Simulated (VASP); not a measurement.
The system is VN2.

```
V N
1.0
    -2.15075    2.15075    2.49135
     2.15075   -2.15075    2.49135
     2.15075    2.15075   -2.49135
V N
2 4
Direct
  0.25000 0.25000 0.00000
  0.75000 0.75000 0.00000
  0.11510 0.61510 0.73020
  0.61510 0.88490 0.50000
  0.88490 0.38490 0.26980
  0.38490 0.11510 0.50000
```

Base run:

* Program: VASP 6.6.1
* Functional: PBE
* Potentials or basis: VASP PAW PBE potentials, release 64 (V_sv, N)
* Cutoff: 600 eV
* k mesh: 6 × 6 × 6
* Occupations: gaussian, width 0.4 eV
* Spin: no spin polarisation

Its results: band gap on the k mesh zero (bands 23 and 24 overlap by 0.23 eV); pressure 0.0 GPa; largest force 0.369 eV/Å.

Question: The run is repeated on the same cell with these changes: occupations from gaussian, width 0.4 eV to gaussian, width 0.2 eV. What comes out?

Answer: Band gap on the k mesh zero (bands 23 and 24 overlap by 0.24 eV); pressure -0.4 GPa; largest force 0.384 eV/Å.

Caveats: the run has no spin polarisation; so wide a smearing shifts energies and pressures (at least some runs).

Timing: of two timed runs behind this (PBE single point; inputs of 6 atoms), the shorter took 48 s of wall time and the longer 49 s, on one MPI rank of Intel Xeon (Emerald Rapids) or Intel Xeon 8481C. Launch command: `mpirun -np 1 vasp_std > vasp.out`. The hosts were shared with other jobs.
